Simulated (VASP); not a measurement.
# GaSb (F-43m) in VASP: single point with PBE

Aim: the single point of GaSb with PBE.

All numbers are computed with VASP 6.6.1; they aren't measurements. Logs are shortened: lines on timing, memory, paths and dates and some standing lists are left out, and cuts for length are marked.

## 1. The cell of the first run

It takes space group F-43m (No. 216, cubic). The conventional cell has a = 6.214 Å, b = 6.214 Å, c = 6.214 Å, α = 90.00°, β = 90.00°, γ = 90.00°. Ga (site symmetry -43m) has 4 Sb at 2.69 Å within 3.5 Å. Sb (site symmetry -43m) has 4 Ga at 2.69 Å within 3.5 Å.

## 2. Single point, PBE

The input, POSCAR:

```
GaSb
1.0
    0.0000000000      3.1071656517      3.1071656517
    3.1071656517      0.0000000000      3.1071656517
    3.1071656517      3.1071656517      0.0000000000
Ga Sb
1 1
Direct
    0.0000000000      0.0000000000      0.0000000000
    0.2500000000      0.2500000000      0.2500000000
```

The input, INCAR.step1:

```
SYSTEM = GaSb
ALGO = Normal
EDIFF = 1E-6
ENCUT = 400
GGA = PE
GGA_COMPAT = .FALSE.
ISIF = 2
ISMEAR = 0
LASPH = .TRUE.
LCHARG = .TRUE.
LORBIT = 11
LREAL = .FALSE.
LWAVE = .FALSE.
NBANDS = 16
NEDOS = 2001
NELM = 120
PREC = Accurate
SIGMA = 0.1
```

The input, KPOINTS.step1:

```
k-points
0
G
  12 12 12
  0 0 0
```

The input, INCAR.step2:

```
SYSTEM = GaSb
ALGO = Normal
EDIFF = 1E-6
ENCUT = 400
GGA = PE
GGA_COMPAT = .FALSE.
ICHARG = 11
ISIF = 2
ISMEAR = -5
LASPH = .TRUE.
LCHARG = .FALSE.
LORBIT = 10
LREAL = .FALSE.
LWAVE = .FALSE.
NBANDS = 16
NEDOS = 2001
NELM = 120
PREC = Accurate
SIGMA = 0.1
```

The input, KPOINTS.step2:

```
k-points
0
G
  18 18 18
  0 0 0
```

Potentials or basis: VASP PAW PBE potentials, release 64 (Ga_d, Sb).

Launch:

```bash
> cat potpaw_PBE.64/Ga_d/POTCAR potpaw_PBE.64/Sb/POTCAR > POTCAR
> cp INCAR.step1 INCAR
> cp KPOINTS.step1 KPOINTS
> mpirun -np 1 vasp_std > vasp.out
> cp INCAR.step2 INCAR
> cp KPOINTS.step2 KPOINTS
> mpirun -np 1 vasp_std > vasp.out
```

OUTCAR:

```text
SYSTEM = GaSb
   EDIFF = 1E-6
   ENCUT = 400
   GGA = PE
   ICHARG = 11
   ISIF = 2
   ISMEAR = -5
   LASPH = .TRUE.
   LORBIT = 10
   LREAL = .FALSE.
   NELM = 120
   PREC = Accurate

 ion  position               nearest neighbor table
   1  0.000  0.000  0.000-   2 2.69   2 2.69   2 2.69   2 2.69
   2  0.250  0.250  0.250-   1 2.69   1 2.69   1 2.69   1 2.69

  LATTYP: Found a face centered cubic cell.
 ALAT       =     6.2143313034

  Lattice vectors:

 A1 = (   0.0000000000,   3.1071656517,   3.1071656517)
 A2 = (   3.1071656517,   0.0000000000,   3.1071656517)
 A3 = (   3.1071656517,   3.1071656517,   0.0000000000)

Analysis of symmetry for initial positions (statically):
=====================================================================
 Subroutine PRICEL returns:
 Original cell was already a primitive cell.

 Routine SETGRP: Setting up the symmetry group for a
 face centered cubic supercell.

 Subroutine GETGRP returns: Found 24 space group operations
 (whereof 24 operations were pure point group operations)
 out of a pool of 48 trial point group operations.

The static configuration has the point symmetry T_d .

Analysis of symmetry for dynamics (positions and initial velocities):
=====================================================================
 Subroutine PRICEL returns:
 Original cell was already a primitive cell.

 Routine SETGRP: Setting up the symmetry group for a
 face centered cubic supercell.

 Subroutine GETGRP returns: Found 24 space group operations
 (whereof 24 operations were pure point group operations)
 out of a pool of 48 trial point group operations.

The dynamic configuration has the point symmetry T_d .

 Subroutine INISYM returns: Found 24 space group operations
 (whereof 24 operations are pure point group operations),
 and found     1 'primitive' translations

----------------------------------------------------------------------------------------

                                     Primitive cell

  volume of cell :      59.9961

  direct lattice vectors                    reciprocal lattice vectors
     0.000000000  3.107165652  3.107165652    -0.160918360  0.160918360  0.160918360
     3.107165652  0.000000000  3.107165652     0.160918360 -0.160918360  0.160918360
     3.107165652  3.107165652  0.000000000     0.160918360  0.160918360 -0.160918360

  length of vectors
     4.394195805  4.394195805  4.394195805     0.278718775  0.278718775  0.278718775

  position of ions in fractional coordinates (direct lattice)
     0.000000000  0.000000000  0.000000000
     0.250000000  0.250000000  0.250000000

  ion indices of the primitive-cell ions
   primitive index   ion index
                 1           1
                 2           2

----------------------------------------------------------------------------------------

 KPOINTS: k-points

Automatic generation of k-mesh.
 Grid dimensions read from file:
 generate k-points for:   18   18   18

 Generating k-lattice:

  Cartesian coordinates                     Fractional coordinates (reciprocal lattice)
    -0.008939909  0.008939909  0.008939909     0.055555556  0.000000000  0.000000000
     0.008939909 -0.008939909  0.008939909     0.000000000  0.055555556  0.000000000
     0.008939909  0.008939909 -0.008939909     0.000000000  0.000000000  0.055555556

  Length of vectors
     0.015484376  0.015484376  0.015484376

  Shift w.r.t. Gamma in fractional coordinates (k-lattice)
     0.000000000  0.000000000  0.000000000

 TETIRR: Found    806 inequivalent tetrahedra from    34992

 Subroutine IBZKPT returns following result:
 ===========================================

 Found    195 irreducible k-points:

 Following reciprocal coordinates:
            Coordinates               Weight
  0.000000  0.000000  0.000000      1.000000
  0.055556  0.000000  0.000000      8.000000
  0.111111  0.000000  0.000000      8.000000
  0.166667  0.000000  0.000000      8.000000
  0.222222  0.000000  0.000000      8.000000
  0.277778  0.000000  0.000000      8.000000
[... 16 lines left out ...]
 -0.277778  0.055556  0.000000     24.000000
 -0.222222  0.055556  0.000000     24.000000
 [... further k-points ...]
   k-points           NKPTS =    195   k-points in BZ     NKDIM =    195   number of bands    NBANDS=     16
   number of dos      NEDOS =   2001   number of ions     NIONS =      2
   total plane-waves  NPLWV =  27000
   dimension x,y,z NGX =    30 NGY =   30 NGZ =   30
   dimension x,y,z NGXF=    60 NGYF=   60 NGZF=   60
   ions per type =               1   1
   NGX,Y,Z   is equivalent  to a cutoff of  11.35, 11.35, 11.35 a.u.
   NGXF,Y,Z  is equivalent  to a cutoff of  22.70, 22.70, 22.70 a.u.
 SYSTEM =  GaSb
   PREC   = accura    normal or accurate (medium, high low for compatibility)
   ISTART =      0    job   : 0-new  1-cont  2-samecut
   ICHARG =     11    charge: 1-file 2-atom 10-const
   ISPIN  =      1    spin polarized calculation?
   LNONCOLLINEAR =      F non collinear calculations
   LSORBIT =      F    spin-orbit coupling
   LASPH  =      T    aspherical Exc in radial PAW
   ENCUT  =  400.0 eV  29.40 Ry    5.42 a.u.   7.17  7.17  7.17*2*pi/ulx,y,z
   NELM   =    120;   NELMIN=  2; NELMDL=  0     # of ELM steps
   EDIFF  = 0.1E-05   stopping-criterion for ELM
   LREAL  =      F    real-space projection
   EDIFFG = 0.1E-04   stopping-criterion for IOM
   NSW    =      0    number of steps for IOM
   IBRION =     -1    ionic relax: 0-MD 1-quasi-New 2-CG
   NFREE  =      0    steps in history (QN), initial steepest desc. (CG)
   ISIF   =      2    stress and relaxation
   ISYM   =      2    0-nonsym 1-usesym 2-fastsym
   POTIM  = 0.5000    time-step for ionic-motion
   TEBEG  =    0.0;   TEEND  =   0.0 temperature during run
   PSTRESS=    0.0 pullay stress
   NELECT =      18.0000    total number of electrons
   NUPDOWN=      -1.0000    fix difference up-down
   EMIN   =  10.00;   EMAX   =-10.00  energy-range for DOS
   EFERMI =   0.00;   METHOD = LEGACY
   ISMEAR =    -5;   SIGMA  =   0.10  broadening in eV -4-tet -1-fermi 0-gaus
   EFERMI_NEDOS =   21; number of points for ismear=-14 and -15
   IALGO  =     38    algorithm
   IMIX   =      4    mixing-type and parameters
     AMIX     =   0.40;   BMIX     =  1.00
     AMIX_MAG =   1.60;   BMIX_MAG =  1.00
  volume/ion in A,a.u.               =      30.00       202.44
  Fermi-wavevector in a.u.,A,eV,Ry     =   1.095951  2.071048 16.342084  1.201109
  Thomas-Fermi vector in A             =   2.232284
   LORBIT       =     10    0 simple, 1 ext, 2 COOP (PROOUT), +10 PAW based schemes
   GGA     = PE    functional components
   LHFCALC =     F    Hartree Fock is set to
   AEXX    =    0.0000 exact exchange contribution
   IVDW    =     0    specifies the selected vdW correction
   LEPSILON=     F    determine dielectric tensor
   LRPA    =     F    only Hartree local field effects (RPA)
 non-spin polarized calculation
 Fermi weights with tetrahedron method with Bloechl corrections
  energy-cutoff  :      400.00
  volume of cell :       60.00
 maximum number of plane-waves:      1113
 NGX is ok and might be reduce to    30

 number of electron      18.0000017 magnetization

 Free energy of the ion-electron system (eV)
  ---------------------------------------------------
  ext. energy  EPLUGINS =         0.00000000
  ---------------------------------------------------
  free energy    TOTEN  =        -7.37178408 eV

  energy without entropy =       -7.37178408  energy(sigma->0) =       -7.37178408

 E-fermi :   4.4037     XC(G=0):  -8.8862

 val. band max:        4.4022399754   @ k =   0.0000   0.0000   0.0000
 cond. band min:       4.4022403286   @ k =   0.0000   0.0000   0.0000
 fundamental gap:      0.0000003531
 Fermi energy:         4.4036903827

 k-point     1 :       0.0000    0.0000    0.0000
  band No.  band energies     occupation
      1     -10.5440      2.00000
      2     -10.5440      2.00000
      3     -10.5440      2.00000
      4     -10.5003      2.00000
      5     -10.5003      2.00000
      6      -6.7588      2.00000
[... 8 lines left out ...]
     15      12.9051      0.00000
     16      12.9051      0.00000

 k-point     2 :       0.0556    0.0000    0.0000
  band No.  band energies     occupation
      1     -10.5448      2.00000
      2     -10.5438      2.00000
      3     -10.5438      2.00000
      4     -10.5005      2.00000
      5     -10.5005      2.00000
      6      -6.7288      2.00000
[... 8 lines left out ...]
     15      12.6320      0.00000
     16      12.6320      0.00000

 k-point     3 :       0.1111    0.0000    0.0000
  band No.  band energies     occupation
      1     -10.5467      2.00000
      2     -10.5429      2.00000
      3     -10.5429      2.00000
      4     -10.5006      2.00000
      5     -10.5006      2.00000
      6      -6.6394      2.00000
[... 8 lines left out ...]
     15      12.2434      0.00000
     16      12.2434      0.00000

 k-point     4 :       0.1667    0.0000    0.0000
  band No.  band energies     occupation
      1     -10.5498      2.00000
      2     -10.5415      2.00000
      3     -10.5415      2.00000
      4     -10.5007      2.00000
      5     -10.5007      2.00000
      6      -6.4934      2.00000
[... 8 lines left out ...]
     15      11.9757      0.00000
     16      11.9757      0.00000
[... 324 lines left out ...]
 k-point    22 :      -0.3333    0.0556    0.0000
  band No.  band energies     occupation
      1     -10.5626      2.00000
      2     -10.5365      2.00000
      3     -10.5360      2.00000
      4     -10.5011      2.00000
      5     -10.5003      2.00000
      6      -5.6784      2.00000
[... 8 lines left out ...]
     15      12.1960      0.00000
     16      13.2686      0.00000

 k-point    23 :      -0.2778    0.0556    0.0000
  band No.  band energies     occupation
      1     -10.5592      2.00000
      2     -10.5379      2.00000
      3     -10.5372      2.00000
      4     -10.5013      2.00000
      5     -10.5004      2.00000
      6      -5.9449      2.00000
[... 8 lines left out ...]
     15      11.7663      0.00000
     16      12.7590      0.00000

 k-point    24 :      -0.2222    0.0556    0.0000
  band No.  band energies     occupation
      1     -10.5555      2.00000
      2     -10.5396      2.00000
      3     -10.5386      2.00000
      4     -10.5013      2.00000
      5     -10.5004      2.00000
      6      -6.1946      2.00000
[... 8 lines left out ...]
     15      11.6673      0.00000
     16      12.4352      0.00000

 [... further k-points ...]

------------------------ aborting loop because EDIFF is reached ----------------------------------------

  FORCE on cell =-STRESS in cart. coord.  units (eV):
  Direction    XX          YY          ZZ          XY          YZ          ZX
  --------------------------------------------------------------------------------------
  -------------------------------------------------------------------------------------
  Total       -0.0730595     -0.0730595     -0.0730595      0.0000000     -0.0000000     -0.0000000
  in kB       -1.9510294     -1.9510294     -1.9510294      0.0000000     -0.0000000     -0.0000000
  external PRESSURE =      -1.9510294 kB  Pullay stress =       0.0000000 kB

 VOLUME and BASIS-vectors are now :
 -----------------------------------------------------------------------------
  energy-cutoff  :      400.00
  volume of cell :       60.00
      direct lattice vectors                 reciprocal lattice vectors
     0.000000000  3.107165652  3.107165652    -0.160918360  0.160918360  0.160918360
     3.107165652  0.000000000  3.107165652     0.160918360 -0.160918360  0.160918360
     3.107165652  3.107165652  0.000000000     0.160918360  0.160918360 -0.160918360

 POSITION                                       TOTAL-FORCE (eV/Angst)
 -----------------------------------------------------------------------------------
      0.00000      0.00000      0.00000        -0.000000     -0.000000     -0.000000
      1.55358      1.55358      1.55358         0.000000      0.000000      0.000000
 -----------------------------------------------------------------------------------
    total drift:                               -0.000000     -0.000000     -0.000000

  FREE ENERGIE OF THE ION-ELECTRON SYSTEM (eV)
  ---------------------------------------------------
  free  energy   TOTEN  =        -7.3717840828 eV

  energy  without entropy=       -7.3717840828  energy(sigma->0) =       -7.37178408

 total charge

# of ion       s       p       d       tot
------------------------------------------
    1        0.913   0.722   9.957  11.592
    2        1.135   1.310   0.025   2.470
--------------------------------------------------
tot          2.047   2.032   9.982  14.062
```

It took 2 min on 1 thread of Intel Xeon 8481C, shared host; peak memory 0.26 GiB.

What came out:

| Property | Result |
| --- | --- |
| Valence electrons inside the program's atomic spheres | Ga 11.59; Sb 2.47 |

Levels at points of the mesh, in eV from the Fermi level:
| k point | band 7 | band 8 | band 9 | band 10 | band 11 | band 12 |
| --- | --- | --- | --- | --- | --- | --- |
| (0.00, 0.00, 0.00) | -0.29 | 0.00 | 0.00 | 0.00 | 2.79 | 2.79 |
| (0.50, 0.00, 0.00) | -6.14 | -1.08 | -1.08 | 0.31 | 3.74 | 3.74 |
| (0.50, 0.50, 0.00) | -6.61 | -2.42 | -2.42 | 0.95 | 1.34 | 8.38 |

Caveat: spin-orbit coupling is left out, which moves the levels of the heavy elements.
